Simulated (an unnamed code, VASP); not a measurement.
## Two plane-wave programs on As

The input INCAR:

```
SYSTEM = As
ALGO = Normal
EDIFF = 1E-6
ENCUT = 510
GGA_COMPAT = .FALSE.
ISIF = 2
ISMEAR = -1
LASPH = .TRUE.
LCHARG = .FALSE.
LREAL = .FALSE.
LWAVE = .FALSE.
NBANDS = 38
NELM = 120
PREC = Accurate
SIGMA = 0.05
```

File KPOINTS:

```
k-points
0
G
  8 8 6
  0 0 0
```

File POSCAR:

```
As
1.0
    1.7877446484     -5.3877235979      0.0000000000
    1.7877446484      5.3877235979      0.0000000000
    0.0000000000      0.0000000000      4.3787499060
As
4
Direct
    0.3900000000      0.6100000000      0.5600000000
    0.8900000000      0.1100000000      0.9400000000
    0.6100000000      0.3900000000      0.4400000000
    0.1100000000      0.8900000000      0.0600000000
```

input.yaml

```yaml
crystal:
  lattice:
    - [1.7877446484, -5.3877235979, 0.0]
    - [1.7877446484, 5.3877235979, 0.0]
    - [0.0, 0.0, 4.378749906]
  atoms:
    - { symbol: As, position: [0.39, 0.61, 0.56] }
    - { symbol: As, position: [0.89, 0.11, 0.94] }
    - { symbol: As, position: [0.61, 0.39, 0.44] }
    - { symbol: As, position: [0.11, 0.89, 0.06] }
hamiltonian:
  xc: lda
  pseudopotentials: { kind: paw }
kpoints:
  mp_grid: { grid: [8, 8, 6] }
scf:
  occupations: { method: fermi_dirac, width: 0.05 }
output:
  forces: true
  stress: true
  eigenvalues: true
```

Alike in both runs: task single point; functional LDA; k mesh 8 × 8 × 6; occupations fermi-dirac, width 0.05 eV; no spin polarisation.

|  | VASP | unnamed code |
| --- | --- | --- |
| version | VASP 6.6.1 | unnamed code |
| potentials or method | VASP PAW LDA potentials, release 64 (As_d) | unnamed-code PAW |
| plane-wave cutoff (eV) | 510 | 420 |
| valence electrons in the cell | 60 | 60 |

|  | VASP | unnamed code | unnamed code less VASP |
| --- | --- | --- | --- |
| gap on the k mesh at the Fermi level (eV) | none | none | - |
| pressure (GPa) | 3.2 | 2.8 | -0.37 |
| traceless stress, the component that is largest in VASP (GPa) | -1.28 | -1.27 | +0.005 |
| rms of the force components (eV/Å) | 0.254 | 0.230 | -0.0239 |

LDA's correlation is that of Perdew and Zunger in VASP and of Perdew and Wang (1992) in the unnamed code. Atom by atom the forces differ by 0.025 eV/Å (rms over components). A gap of «none» marks a metal or a gap that the smearing closes.

Time and hardware:

|  | VASP | unnamed code |
| --- | --- | --- |
| wall time | not given | 5.2 s |
| run on | 1 core | 2 threads |
| processor | Intel Xeon 6975P-C (Granite Rapids) | Intel Xeon Platinum 8488C (Sapphire Rapids) |
| launch command | `mpirun -np 1 vasp_std > vasp.out` | `dft run input.yaml --threads 2 --pin off --max-ram 5632MiB --backend cpu --events-out ev --progress --plain --runs-dir out` |

Each time is that of a single run on a shared host, so it is rough. A run may also have computed things that aren't shown. The unnamed code was a development build. These times show the scale of the cost.
